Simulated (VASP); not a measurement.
# In4P5 in VASP: settings compared, part 2 of 2

VASP 6.6.1.

## Step 4: Single point, PBEsol

Contents of INCAR:

```
PREC = Accurate ; ENCUT = 520
EDIFF = 1E-7 ; ISMEAR = 0
SIGMA = 0.01 ; LREAL = False
LASPH = True ; NELM = 60
ALGO = Normal ; ISIF = 2
LWAVE = False ; LCHARG = False
LDIPOL = True ; IDIPOL = 3
DIPOL = 0.5 0.5 0.500 ; GGA = PS
NBANDS = 48
```

Contents of KPOINTS:

```
Automatic mesh
0
Gamma
  8 8 1
```

Contents of POSCAR:

```
In4P5
1.0
    4.1565024009      0.0000000000      0.0000000000
    0.0000000000      4.1565024009      0.0000000000
    0.0000000000      0.0000000000     26.7563641348
P In
5 4
Direct
    0.0000000000      0.5000000000      0.2803071435
    0.5000000000      0.0000000000      0.3901535717
    0.0000000000      0.5000000000      0.5000000000
    0.5000000000      0.0000000000      0.6098464283
    0.0000000000      0.5000000000      0.7196928565
    0.5000000000      0.5000000000      0.3352303576
    0.0000000000      0.0000000000      0.4450767859
    0.5000000000      0.5000000000      0.5549232141
    0.0000000000      0.0000000000      0.6647696424
```

Potentials or basis: VASP PAW PBE potentials, release 64 (P, In_d).

On the command line:

```console
> cat potpaw_PBE.64/P/POTCAR potpaw_PBE.64/In_d/POTCAR > POTCAR
> mpirun -np 1 vasp_std > vasp.out
```

OUTCAR:

```text
PREC = Accurate
   ENCUT = 520
   EDIFF = 1E-7
   ISMEAR = 0
   LREAL = False
   LASPH = True
   NELM = 60
   ISIF = 2
   GGA = PS

 ion  position               nearest neighbor table
   1  0.000  0.500  0.280-   6 2.55   6 2.55
   2  0.500  0.000  0.390-   6 2.55   6 2.55   7 2.55   7 2.55
   3  0.000  0.500  0.500-   7 2.55   8 2.55   7 2.55   8 2.55
   4  0.500  0.000  0.610-   9 2.55   9 2.55   8 2.55   8 2.55
   5  0.000  0.500  0.720-   9 2.55   9 2.55
   6  0.500  0.500  0.335-   1 2.55   1 2.55   2 2.55   2 2.55
   7  0.000  0.000  0.445-   3 2.55   3 2.55   2 2.55   2 2.55
   8  0.500  0.500  0.555-   3 2.55   3 2.55   4 2.55   4 2.55
   9  0.000  0.000  0.665-   4 2.55   5 2.55   5 2.55   4 2.55

  LATTYP: Found a simple tetragonal cell.
 ALAT       =     4.1565024009
 C/A-ratio  =     6.4372305256

  Lattice vectors:

 A1 = (   4.1565024009,   0.0000000000,   0.0000000000)
 A2 = (   0.0000000000,   4.1565024009,   0.0000000000)
 A3 = (   0.0000000000,   0.0000000000,  26.7563641348)

Analysis of symmetry for initial positions (statically):
=====================================================================
 Subroutine PRICEL returns:
 Original cell was already a primitive cell.

 Routine SETGRP: Setting up the symmetry group for a
 simple tetragonal supercell.

 Subroutine GETGRP returns: Found  8 space group operations
 (whereof  4 operations were pure point group operations)
 out of a pool of 16 trial point group operations.

The static configuration has the point symmetry C_2v.
 The point group associated with its full space group is D_2d.

Analysis of symmetry for dynamics (positions and initial velocities):
=====================================================================
 Subroutine PRICEL returns:
 Original cell was already a primitive cell.

 Routine SETGRP: Setting up the symmetry group for a
 simple tetragonal supercell.

 Subroutine GETGRP returns: Found  8 space group operations
 (whereof  4 operations were pure point group operations)
 out of a pool of 16 trial point group operations.

The dynamic configuration has the point symmetry C_2v.
 The point group associated with its full space group is D_2d.

 Subroutine INISYM returns: Found  8 space group operations
 (whereof  4 operations are pure point group operations),
 and found     1 'primitive' translations

----------------------------------------------------------------------------------------

                                     Primitive cell

  volume of cell :     462.2567

  direct lattice vectors                    reciprocal lattice vectors
     4.156502401  0.000000000  0.000000000     0.240586893  0.000000000  0.000000000
     0.000000000  4.156502401  0.000000000     0.000000000  0.240586893  0.000000000
     0.000000000  0.000000000 26.756364135     0.000000000  0.000000000  0.037374286

  length of vectors
     4.156502401  4.156502401 26.756364135     0.240586893  0.240586893  0.037374286

  position of ions in fractional coordinates (direct lattice)
     0.000000000  0.500000000  0.280307144
     0.500000000  0.000000000  0.390153572
     0.000000000  0.500000000  0.500000000
     0.500000000  0.000000000  0.609846428
     0.000000000  0.500000000  0.719692857
     0.500000000  0.500000000  0.335230358
     0.000000000  0.000000000  0.445076786
     0.500000000  0.500000000  0.554923214
[... 63 lines left out ...]
   NGX,Y,Z   is equivalent  to a cutoff of  12.80, 12.80, 12.43 a.u.
   NGXF,Y,Z  is equivalent  to a cutoff of  25.60, 25.60, 24.85 a.u.
 SYSTEM =  unknown system
   PREC   = accura    normal or accurate (medium, high low for compatibility)
   ISTART =      0    job   : 0-new  1-cont  2-samecut
   ICHARG =      2    charge: 1-file 2-atom 10-const
   ISPIN  =      1    spin polarized calculation?
   LNONCOLLINEAR =      F non collinear calculations
   LSORBIT =      F    spin-orbit coupling
   LASPH  =      T    aspherical Exc in radial PAW
   ENCUT  =  520.0 eV  38.22 Ry    6.18 a.u.   7.73  7.73 49.75*2*pi/ulx,y,z
   NELM   =     60;   NELMIN=  2; NELMDL= -5     # of ELM steps
   EDIFF  = 0.1E-06   stopping-criterion for ELM
   LREAL  =      F    real-space projection
   EDIFFG = 0.1E-05   stopping-criterion for IOM
   NSW    =      0    number of steps for IOM
   IBRION =     -1    ionic relax: 0-MD 1-quasi-New 2-CG
   NFREE  =      0    steps in history (QN), initial steepest desc. (CG)
   ISIF   =      2    stress and relaxation
   ISYM   =      2    0-nonsym 1-usesym 2-fastsym
   POTIM  = 0.5000    time-step for ionic-motion
   TEBEG  =    0.0;   TEEND  =   0.0 temperature during run
   PSTRESS=    0.0 pullay stress
   NELECT =      77.0000    total number of electrons
   NUPDOWN=      -1.0000    fix difference up-down
   EMIN   =  10.00;   EMAX   =-10.00  energy-range for DOS
   EFERMI =   0.00;   METHOD = LEGACY
   ISMEAR =     0;   SIGMA  =   0.01  broadening in eV -4-tet -1-fermi 0-gaus
   EFERMI_NEDOS =   21; number of points for ismear=-14 and -15
   IALGO  =     38    algorithm
   IMIX   =      4    mixing-type and parameters
     AMIX     =   0.40;   BMIX     =  1.00
     AMIX_MAG =   1.60;   BMIX_MAG =  1.00
  volume/ion in A,a.u.               =      51.36       346.61
  Fermi-wavevector in a.u.,A,eV,Ry     =   0.900763  1.702196 11.039421  0.811375
  Thomas-Fermi vector in A             =   2.023761
   LORBIT       =      0    0 simple, 1 ext, 2 COOP (PROOUT), +10 PAW based schemes
   GGA     = PS    functional components
   LHFCALC =     F    Hartree Fock is set to
   AEXX    =    0.0000 exact exchange contribution
   IVDW    =     0    specifies the selected vdW correction
   LEPSILON=     F    determine dielectric tensor
   LRPA    =     F    only Hartree local field effects (RPA)
 non-spin polarized calculation
 Gauss-broadening in eV      SIGMA  =   0.01
  energy-cutoff  :      520.00
  volume of cell :      462.26
 maximum number of plane-waves:     12488
 NGX is ok and might be reduce to    32

 dipolmoment           0.000000      0.000000      0.000000 electrons x Angstroem

 number of electron      77.0000012 magnetization

 dipolmoment           0.000000      0.000000     -0.000000 electrons x Angstroem

 Free energy of the ion-electron system (eV)
  ---------------------------------------------------
  ext. energy  EPLUGINS =         0.00000000
  ---------------------------------------------------
  free energy    TOTEN  =       -37.97498808 eV

  energy without entropy =      -37.97466212  energy(sigma->0) =      -37.97482510

 E-fermi :  -0.9283     XC(G=0):  -5.1932

 val. band max:       -0.9337349439   @ k =   0.1250   0.1250   0.0000
 cond. band min:      -0.9062199215   @ k =   0.1250   0.0000   0.0000
 fundamental gap:      0.0275150224
 Fermi energy:        -0.9282774401

 k-point     1 :       0.0000    0.0000    0.0000
  band No.  band energies     occupation
      1     -15.1045      2.00000
      2     -15.0132      2.00000
      3     -14.9341      2.00000
      4     -14.9341      2.00000
      5     -14.8821      2.00000
      6     -14.8821      2.00000
[... 754 lines left out ...]
     47       3.2779      0.00000
     48       3.2779      0.00000

------------------------ aborting loop because EDIFF is reached ----------------------------------------

 vacuum level on the upper side and lower side of the slab       (xc-potential included)        -0.085        -0.085

  FORCE on cell =-STRESS in cart. coord.  units (eV):
  Direction    XX          YY          ZZ          XY          YZ          ZX
  --------------------------------------------------------------------------------------
  -------------------------------------------------------------------------------------
  Total       -2.7290156     -2.7290156      0.2147766      0.0000000      0.0000000      0.0000000
  in kB       -9.4587433     -9.4587433      0.7444138      0.0000000      0.0000000      0.0000000
  external PRESSURE =      -6.0576909 kB  Pullay stress =       0.0000000 kB

 VOLUME and BASIS-vectors are now :
 -----------------------------------------------------------------------------
  energy-cutoff  :      520.00
  volume of cell :      462.26
      direct lattice vectors                 reciprocal lattice vectors
     4.156502401  0.000000000  0.000000000     0.240586893  0.000000000  0.000000000
     0.000000000  4.156502401  0.000000000     0.000000000  0.240586893  0.000000000
     0.000000000  0.000000000 26.756364135     0.000000000  0.000000000  0.037374286

 POSITION                                       TOTAL-FORCE (eV/Angst)
 -----------------------------------------------------------------------------------
      0.00000      2.07825      7.50000         0.000000      0.000000      0.099268
      2.07825      0.00000     10.43909         0.000000      0.000000      0.274637
      0.00000      2.07825     13.37818         0.000000      0.000000      0.000000
      2.07825      0.00000     16.31727         0.000000      0.000000     -0.274637
      0.00000      2.07825     19.25636         0.000000      0.000000     -0.099268
      2.07825      2.07825      8.96955         0.000000      0.000000     -0.306731
      0.00000      0.00000     11.90864         0.000000      0.000000     -0.124941
      2.07825      2.07825     14.84773         0.000000      0.000000      0.124941
      0.00000      0.00000     17.78682         0.000000      0.000000      0.306731
 -----------------------------------------------------------------------------------
    total drift:                                0.000000      0.000000     -0.000000

  FREE ENERGIE OF THE ION-ELECTRON SYSTEM (eV)
  ---------------------------------------------------
  free  energy   TOTEN  =       -37.9749880794 eV

  energy  without entropy=      -37.9746621173  energy(sigma->0) =      -37.97482510

 vacuum level on the upper side and lower side of the slab         5.215         5.215
```

Wall time 15 min (1 thread of Intel Xeon 8259CL, shared host); peak memory 0.59 GiB.

Results:

```yaml
Free_energy: -37.9750 eV
Largest_force: 0.307 eV/Å
Band_gap_on_the_k_mesh: zero (an odd number of electrons rules out a gap without spin polarisation)
```

Forces in eV/Å, atoms in the order of the input:
```
P    0.000  0.000  0.099
P    0.000  0.000  0.275
P    0.000  0.000  0.000
P    0.000  0.000 -0.275
P    0.000  0.000 -0.099
In   0.000  0.000 -0.307
In   0.000  0.000 -0.125
In   0.000  0.000  0.125
In   0.000  0.000  0.307
```

Caveat: the PAW data sets were made with another functional, which shifts forces and pressure a little; spin-orbit coupling is left out, which moves the levels of the heavy elements; an odd number of electrons without spin polarisation forces a metal; a magnetic or distorted state may lie lower.

## Step 5: Overview

| level | smearing | gap on the mesh (eV) | largest force (eV/Å) |
| --- | --- | --- | --- |
| PBE | gaussian 0.05 eV | none | 0.38 |
| PBEsol | fermi-dirac 0.3 eV | none | 0.43 |
| PBEsol | gaussian 0.01 eV | none | 0.31 |

Alike in all rows: task single point; potentials or basis VASP PAW PBE potentials, release 64 (P, In_d); no spin polarisation; cell as given; k mesh 8 × 8 × 1; cutoff (eV) 520.

Caveats: spin-orbit coupling is left out, which moves the levels of the heavy elements; an odd number of electrons without spin polarisation forces a metal; a magnetic or distorted state may lie lower; the PAW data sets were made with another functional, which shifts forces and pressure a little (at least some runs); so wide a smearing shifts energies and pressures (at least some runs).

Total energies depend on the potentials used, so only differences within one code and one set of settings carry meaning.

The gap in the log of VASP goes by the Fermi energy; the results here count the filled bands.